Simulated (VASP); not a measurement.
# SiC3 (R3m) in VASP: settings compared

The runs below take SiC3 through G0W0 quasiparticle levels, with PBE, LDA, r2SCAN.

Program: VASP 6.6.1. These are calculated values, not measurements. Logs are shortened: lines on timing, memory, paths and dates and some standing lists are left out, and cuts for length are marked.

## Step 1: The cell of the first run

The structure is trigonal, space group R3m (No. 160). The conventional cell has a = 2.831 Å, b = 2.831 Å, c = 14.010 Å, α = 90.00°, β = 90.00°, γ = 120.00°. Within 2.3 Å of C (site symmetry 3m) lie 3 C at 1.72 Å and 1 Si at 1.89 Å. Within 2.0 Å of C (site symmetry 3m) lie 1 C at 1.54 Å and 3 Si at 1.79 Å. Within 2.0 Å of C (site symmetry 3m) lie 4 C at 1.54 to 1.72 Å. Within 2.4 Å of Si (site symmetry 3m) lie 4 C at 1.79 to 1.89 Å.

## Step 2: G0W0 quasiparticle levels, PBE

Contents of POSCAR:

```
SiC3
1.0
    1.4154339597      0.8172011777      4.6700734294
   -1.4154339597      0.8172011777      4.6700734294
    0.0000000000     -1.6344023553      4.6700734294
C Si
3 1
Direct
    1.0082378924      0.0082378924      0.0082378924
    0.4889604674      0.4889604674      0.4889604674
    0.3791724034      0.3791724034      0.3791724034
    0.8736292368      0.8736292368      0.8736292368
```

Contents of INCAR.step1:

```
ALGO = Normal ; EDIFF = 1E-8
ENCUT = 500 ; GGA = PE
ISMEAR = 0 ; LASPH = True
LCHARG = False ; LREAL = False
LWAVE = True ; NELM = 100
PREC = Accurate ; SIGMA = 0.01
```

Contents of INCAR.step2:

```
ALGO = Exact ; EDIFF = 1E-8
ENCUT = 500 ; GGA = PE
ISMEAR = 0 ; ISTART = 1
LASPH = True ; LCHARG = False
LOPTICS = True ; LREAL = False
LWAVE = True ; NBANDS = 38
NELM = 1 ; PREC = Accurate
SIGMA = 0.01
```

Contents of INCAR.step3:

```
ALGO = EVGW0 ; EDIFF = 1E-8
ENCUT = 500 ; ENCUTGW = 60.0
GGA = PE ; ISMEAR = 0
ISTART = 1 ; LASPH = True
LCHARG = False ; LREAL = False
LWAVE = False ; NBANDS = 38
NBANDSGW = 16 ; NELMGW = 1
NOMEGA = 48 ; PREC = Accurate
PRECFOCK = Fast ; SIGMA = 0.01
```

Contents of KPOINTS:

```
k-points
0
Gamma
  4 4 4
```

Potentials or basis: VASP PAW PBE potentials, release 64 (C_GW, Si_GW).

Launch:

```console
> cat potpaw_PBE.64/C_GW/POTCAR potpaw_PBE.64/Si_GW/POTCAR > POTCAR
> cp INCAR.step1 INCAR
> mpirun -np 1 vasp_std > vasp.out
> cp INCAR.step2 INCAR
> mpirun -np 1 vasp_std > vasp.out
> cp INCAR.step3 INCAR
> mpirun -np 1 vasp_std > vasp.out
```

OUTCAR:

```text
EDIFF = 1E-8
   ENCUT = 500
   ENCUTGW = 60.0
   GGA = PE
   ISMEAR = 0
   ISTART = 1
   LASPH = True
   LREAL = False
   NELMGW = 1
   PREC = Accurate
   PRECFOCK = Fast

 ion  position               nearest neighbor table
   1  0.008  0.008  0.008-   3 1.72   3 1.72   3 1.72   4 1.89
   2  0.489  0.489  0.489-   3 1.54   4 1.79   4 1.79   4 1.79
   3  0.379  0.379  0.379-   2 1.54   1 1.72   1 1.72   1 1.72
   4  0.874  0.874  0.874-   2 1.79   2 1.79   2 1.79   1 1.89

  LATTYP: Found a trigonal (rhomboedric) cell.
 ALAT       =     4.9478133448
 COS(alpha) =     0.8363249046

  Lattice vectors:

 A1 = (   1.4154339597,   0.8172011777,   4.6700734294)
 A2 = (  -1.4154339597,   0.8172011777,   4.6700734294)
 A3 = (   0.0000000000,  -1.6344023553,   4.6700734294)

Analysis of symmetry for initial positions (statically):
=====================================================================
 Subroutine PRICEL returns:
 Original cell was already a primitive cell.

 Routine SETGRP: Setting up the symmetry group for a
 trigonal (rhombohedral) supercell.

 Subroutine GETGRP returns: Found  6 space group operations
 (whereof  6 operations were pure point group operations)
 out of a pool of 12 trial point group operations.

The static configuration has the point symmetry C_3v.

Analysis of symmetry for dynamics (positions and initial velocities):
=====================================================================
 Subroutine PRICEL returns:
 Original cell was already a primitive cell.

 Routine SETGRP: Setting up the symmetry group for a
 trigonal (rhombohedral) supercell.

 Subroutine GETGRP returns: Found  6 space group operations
 (whereof  6 operations were pure point group operations)
 out of a pool of 12 trial point group operations.

The dynamic configuration has the point symmetry C_3v.

 Subroutine INISYM returns: Found  6 space group operations
 (whereof  6 operations are pure point group operations),
 and found     1 'primitive' translations

----------------------------------------------------------------------------------------

                                     Primitive cell

  volume of cell :      32.4111

  direct lattice vectors                    reciprocal lattice vectors
     1.415433960  0.817201178  4.670073429     0.353248554  0.203948148  0.071376465
    -1.415433960  0.817201178  4.670073429    -0.353248554  0.203948148  0.071376465
     0.000000000 -1.634402355  4.670073429     0.000000000 -0.407896296  0.071376465

  length of vectors
     4.947813345  4.947813345  4.947813345     0.414094178  0.414094178  0.414094178

  position of ions in fractional coordinates (direct lattice)
     0.008237892  0.008237892  0.008237892
     0.488960467  0.488960467  0.488960467
     0.379172403  0.379172403  0.379172403
     0.873629237  0.873629237  0.873629237

  ion indices of the primitive-cell ions
   primitive index   ion index
                 1           1
                 2           2
                 3           3
                 4           4

----------------------------------------------------------------------------------------

 KPOINTS: k-points

Automatic generation of k-mesh.
 Grid dimensions read from file:
 generate k-points for:    4    4    4

 Generating k-lattice:

  Cartesian coordinates                     Fractional coordinates (reciprocal lattice)
     0.088312139  0.050987037  0.017844116     0.250000000  0.000000000  0.000000000
    -0.088312139  0.050987037  0.017844116     0.000000000  0.250000000  0.000000000
     0.000000000 -0.101974074  0.017844116    -0.000000000 -0.000000000  0.250000000

  Length of vectors
     0.103523544  0.103523544  0.103523544

  Shift w.r.t. Gamma in fractional coordinates (k-lattice)
     0.000000000  0.000000000  0.000000000

 Subroutine IBZKPT returns following result:
 ===========================================

 Found     13 irreducible k-points:

 Following reciprocal coordinates:
            Coordinates               Weight
  0.000000  0.000000  0.000000      1.000000
  0.250000  0.000000  0.000000      6.000000
  0.500000  0.000000  0.000000      3.000000
  0.250000  0.250000  0.000000      6.000000
  0.500000  0.250000  0.000000     12.000000
 -0.250000  0.250000  0.000000      6.000000
  0.500000  0.500000  0.000000      3.000000
  0.250000  0.250000  0.250000      2.000000
  0.500000  0.250000  0.250000      6.000000
 -0.250000  0.250000  0.250000      6.000000
  0.500000  0.500000  0.250000      6.000000
 -0.250000  0.500000  0.250000      6.000000
  0.500000  0.500000  0.500000      1.000000
   k-points           NKPTS =     13   k-points in BZ     NKDIM =     64   number of bands    NBANDS=     38
   number of dos      NEDOS =    301   number of ions     NIONS =      4
   total plane-waves  NPLWV =  46656
   dimension x,y,z NGX =    36 NGY =   36 NGZ =   36
   dimension x,y,z NGXF=    72 NGYF=   72 NGZF=   72
   ions per type =               3   1
   NGX,Y,Z   is equivalent  to a cutoff of  12.10, 12.10, 12.10 a.u.
   NGXF,Y,Z  is equivalent  to a cutoff of  24.19, 24.19, 24.19 a.u.
 SYSTEM =  unknown system
   PREC   = accura    normal or accurate (medium, high low for compatibility)
   ISTART =      1    job   : 0-new  1-cont  2-samecut
   ICHARG =      0    charge: 1-file 2-atom 10-const
   ISPIN  =      1    spin polarized calculation?
   LNONCOLLINEAR =      F non collinear calculations
   LSORBIT =      F    spin-orbit coupling
   LASPH  =      T    aspherical Exc in radial PAW
   ENCUT  =  500.0 eV  36.75 Ry    6.06 a.u.   9.02  9.02  9.02*2*pi/ulx,y,z
   NELM   =     60;   NELMIN=  2; NELMDL=  0     # of ELM steps
   EDIFF  = 0.1E-07   stopping-criterion for ELM
   LREAL  =      F    real-space projection
   EDIFFG = 0.1E-06   stopping-criterion for IOM
   NSW    =      0    number of steps for IOM
   IBRION =     -1    ionic relax: 0-MD 1-quasi-New 2-CG
   NFREE  =      0    steps in history (QN), initial steepest desc. (CG)
   ISIF   =      0    stress and relaxation
   ISYM   =      3    0-nonsym 1-usesym 2-fastsym
   POTIM  = 0.5000    time-step for ionic-motion
   TEBEG  =    0.0;   TEEND  =   0.0 temperature during run
   PSTRESS=    0.0 pullay stress
   NELECT =      16.0000    total number of electrons
   NUPDOWN=      -1.0000    fix difference up-down
   EMIN   =  10.00;   EMAX   =-10.00  energy-range for DOS
   EFERMI =   0.00;   METHOD = LEGACY
   ISMEAR =     0;   SIGMA  =   0.01  broadening in eV -4-tet -1-fermi 0-gaus
   EFERMI_NEDOS =   21; number of points for ismear=-14 and -15
   IALGO  =     38    algorithm
   IMIX   =      4    mixing-type and parameters
     AMIX     =   0.40;   BMIX     =  1.00
     AMIX_MAG =   1.60;   BMIX_MAG =  1.00
  volume/ion in A,a.u.               =       8.10        54.68
  Fermi-wavevector in a.u.,A,eV,Ry     =   1.293849  2.445020 22.776773  1.674046
  Thomas-Fermi vector in A             =   2.425469
   LORBIT       =      0    0 simple, 1 ext, 2 COOP (PROOUT), +10 PAW based schemes
   GGA     = PE    functional components
   LHFCALC =     T    Hartree Fock is set to
   PRECFOCK=fast      Normal, Fast or Accurate (Low or Medium for compatibility)
   ENCUT4O =  -1.0   cutoff for four orbital integrals eV
   NKREDX  =     1    reduce k-point grid by
   NKREDY  =     1    reduce k-point grid by
   NKREDZ  =     1    reduce k-point grid by
   AEXX    =    1.0000 exact exchange contribution
   HFSCREEN=    0.0000 screening length (either q_TF or 0.3 A-1)
   HFSCREENC=   0.0000 screening length for correlation (either q_TF or 0.3 A-1)
   ENCUTFOCK=  -1.0 apply spherical cutoff to Coloumb kernel
   IVDW    =     0    specifies the selected vdW correction
   LEPSILON=     F    determine dielectric tensor
   LRPA    =     F    only Hartree local field effects (RPA)
   LRPAFORCE           =     F    calculate RPA forces
   ENCUTGW             =  60.0    cutoff for response function in eV
   ENCUTGWSOFT         =  48.0    soft cutoff for Coulomb kernel in GW response function in eV
   ENCUTLF             =  -1.0    cutoff for local field effects
   NELMGW              =     1    number of iterations in solving QP/BSE equation
   NELMHF              =     1    number of iterations in the inner HF iteration
   NKREDLFX            =     1    NKREDLFY  =   1   NKREDLFZ  =   1
 non-spin polarized calculation
 Gauss-broadening in eV      SIGMA  =   0.01
  energy-cutoff  :      500.00
  volume of cell :       32.41
 maximum number of plane-waves:       830
  NGX = 20; NGY = 20; NGZ = 20
   NGX = 17   NGY = 17   NGZ = 17
 maximum number of plane-waves:        36
 NGX is ok and might be reduce to    14

 QP shifts <psi_nk| G(iteration)W_0 |psi_nk>: iteration 1
 for sc-GW calculations column KS-energies equals QP-energies in previous step
 and V_xc(KS)=  KS-energies - (<T + V_ion + V_H > + <T+V_H+V_ion>^1  + <V_x>^1)

 k-point   1 :       0.0000    0.0000    0.0000
  band No.  KS-energies  QP-energies   sigma(KS)   V_xc(KS)     V^pw_x(r,r')   Z            occupation Imag(sigma)

      1      -9.5251     -10.2506     -14.7914     -13.7882     -23.4587       0.7233       2.0000       1.5079
      2      -4.8125      -5.3546     -15.0651     -14.3327     -22.5028       0.7401       2.0000       0.9383
      3      -2.3572      -2.8534     -13.9615     -13.2966     -19.8595       0.7463       2.0000       0.5442
      4       6.1261       6.3017     -15.1294     -15.3516     -18.5461       0.7901       2.0000       0.1121
      5       6.1261       6.3017     -15.1294     -15.3516     -18.5461       0.7901       2.0000       0.1121
      6       7.9827       8.2898     -15.1239     -15.5055     -17.9848       0.8048       2.0000       0.0878
[... 8 lines left out ...]
     15      17.5478      18.7664     -10.3340     -11.8471      -5.5891       0.8054       0.0000      -0.1608
     16      22.0829      23.3678     -10.7425     -12.3841      -4.6917       0.7827       0.0000      -0.3896

 k-point   2 :       0.2500    0.0000    0.0000
  band No.  KS-energies  QP-energies   sigma(KS)   V_xc(KS)     V^pw_x(r,r')   Z            occupation Imag(sigma)

      1      -8.2904      -8.9565     -14.8817     -13.9664     -23.2215       0.7277       2.0000       1.3241
      2      -3.9693      -4.4900     -15.0787     -14.3739     -22.2082       0.7387       2.0000       0.8116
      3      -1.1505      -1.5827     -14.4673     -13.8904     -20.1106       0.7491       2.0000       0.4341
      4       2.1502       1.9344     -14.4352     -14.1536     -18.7432       0.7665       2.0000       0.2073
      5       4.9053       4.9776     -14.9287     -15.0209     -18.5575       0.7852       2.0000       0.1282
      6       4.9273       4.7735     -14.5767     -14.3798     -18.3249       0.7814       2.0000       0.1534
[... 8 lines left out ...]
     15      19.8703      21.3210     -10.7380     -12.5802      -5.2944       0.7875       0.0000      -0.2743
     16      21.3809      22.9544     -11.3303     -13.3465      -5.5298       0.7804       0.0000      -0.3543
[... 188 lines left out ...]
      5       2.8666       2.6268     -14.5473     -14.2362     -18.7937       0.7708       2.0000       0.2033
      6       3.4837       3.3979     -14.7805     -14.6702     -18.7762       0.7781       2.0000       0.1613
[... 8 lines left out ...]
     15      19.8615      21.7107     -12.1851     -14.5728      -6.5497       0.7745       0.0000      -0.2855
     16      21.4080      22.9984     -11.4188     -13.4654      -5.5766       0.7771       0.0000      -0.3390

 k-point  13 :       0.5000    0.5000    0.5000
  band No.  KS-energies  QP-energies   sigma(KS)   V_xc(KS)     V^pw_x(r,r')   Z            occupation Imag(sigma)

      1      -8.7692      -9.4304     -15.0769     -14.1657     -23.6008       0.7256       2.0000       1.3459
      2      -7.2036      -7.8995     -14.2701     -13.3257     -22.1525       0.7368       2.0000       1.2957
      3       1.8409       1.6376     -15.1193     -14.8538     -19.8022       0.7655       2.0000       0.2312
      4       3.9766       3.7322     -14.1346     -13.8194     -18.0025       0.7752       2.0000       0.1657
      5       6.2111       6.4120     -15.1209     -15.3744     -18.4703       0.7925       2.0000       0.1105
      6       6.2111       6.4120     -15.1209     -15.3744     -18.4703       0.7925       2.0000       0.1105
[... 8 lines left out ...]
     15      18.1621      19.4737     -10.4975     -12.1362      -5.6244       0.8003       0.0000      -0.1773
     16      22.6144      24.1965     -11.6942     -13.7329      -5.5894       0.7760       0.0000      -0.3869
```

It took 5.2 min on 1 thread of Intel Xeon 8259CL, shared host; peak memory 0.33 GiB.

What came out:

| Item | Value |
| --- | --- |
| Band gap on the k mesh, mean-field level | 1.57 eV, indirect (least direct gap 3.19 eV) |
| Quasiparticle gap | 2.06 eV |
| Least direct quasiparticle gap | 3.89 eV |

Caveat: the k points lie up to 0.65 Å⁻¹ apart; bands, screening cutoff and mesh are small and nothing is extrapolated, so the quasiparticle values aren't converged.

[end of part 1 of 2]
